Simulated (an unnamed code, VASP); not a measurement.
## TiO3: VASP beside the unnamed code

```
CELL_PARAMETERS angstrom
2.95154 0.00000 0.00000
0.00000 4.00396 0.00000
0.00000 0.00000 7.84622
ATOMIC_POSITIONS crystal
Ti 0.00000 0.00000 0.63531
Ti 0.50000 0.50000 0.36469
O 0.00000 0.31966 0.21318
O 0.00000 0.68034 0.21318
O 0.50000 0.81966 0.78682
O 0.50000 0.18034 0.78682
O 0.50000 0.00000 0.45962
O 0.00000 0.50000 0.54038
```

Alike in both runs: functional PBE; k mesh 10 × 8 × 4; occupations gaussian, width 0.02 eV; no spin polarisation.

The unnamed code relaxed the structure, and its values are those at the end. VASP's run is a single point on that final structure, the one shown.

|  | VASP | unnamed code |
| --- | --- | --- |
| version | VASP 6.6.1 | unnamed code |
| potentials or method | VASP PAW PBE potentials, release 64 (Ti_sv, O) | scalar-relativistic, plane waves, PAW |
| plane-wave cutoff (eV) | 520 | 420 |
| valence electrons in the cell | 60 | 60 |

|  | VASP | unnamed code | unnamed code less VASP |
| --- | --- | --- | --- |
| gap on the k mesh at the Fermi level (eV) | 2.37 | 2.40 | +0.030 |
| least direct gap on the mesh (eV) | 2.44 | 2.47 | +0.029 |
| pressure (GPa) | 1.1 | 0.0 | -1.04 |
| rms of the force components (eV/Å) | 0.138 | 0.001 | -0.1372 |

One of these differences is far larger than is usual between the two programs; its cause wasn't traced.

Run times:

- unnamed code: 194 s of wall time on 1 thread of an Arm Neoverse V2, started by `dft run input.yaml --threads 1 --pin off --max-ram 2560MiB --backend cpu --events-out ev --progress --plain --runs-dir out`.

Each time is that of a single run on a shared host, so it is rough. The unnamed code's time covers its whole relaxation, of 10 steps. The unnamed code was a development build.
